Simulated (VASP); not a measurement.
GaN, 2 atoms in the cell. Symmetry: R3m, No. 160, trigonal system. Conventional cell: a = 4.052 Å, b = 4.052 Å, c = 4.963 Å, α = 90.00°, β = 90.00°, γ = 120.00°. Ga (site symmetry 3m) has 1 N at 1.24 Å within 1.7 Å. N (site symmetry 3m) has 1 Ga at 1.24 Å within 1.7 Å.  This cell differs from its parent crystal: ratio of the length along [111] to the lengths across it x 0.5, volume and fractional coordinates fixed.

| Item | Value |
| --- | --- |
| Program | VASP 6.6.1 |
| Task | single point |
| Functional | PBE |
| Potentials or basis | VASP PAW PBE potentials, release 64 (Ga_d, N) |
| Cutoff | 520 eV |
| k mesh | 12 × 12 × 12 |
| Occupations | gaussian, width 0.05 eV |
| Spin | no spin polarisation |
| Dipole correction | no |
| Further INCAR settings | ALGO = Normal; EDIFF = 1e-06; NBANDS = 16 |

Potentials or basis: VASP PAW PBE potentials, release 64 (Ga_d, N).

Launch:

```sh
$ cat potpaw_PBE.64/Ga_d/POTCAR potpaw_PBE.64/N/POTCAR > POTCAR
$ mpirun -np 1 vasp_std > vasp.out
```

Hardware: 1 thread of Intel(R) Xeon(R) Platinum 8259CL CPU @ 2.50GHz (Skylake/Cascade Lake), on a shared host.

Estimate the wall time of this run.

It took 53 s on 1 thread of Intel(R) Xeon(R) Platinum 8259CL CPU @ 2.50GHz (Skylake/Cascade Lake) (shared host), peak memory 0.19 GiB. Counts: scf iterations 14, k points 189.
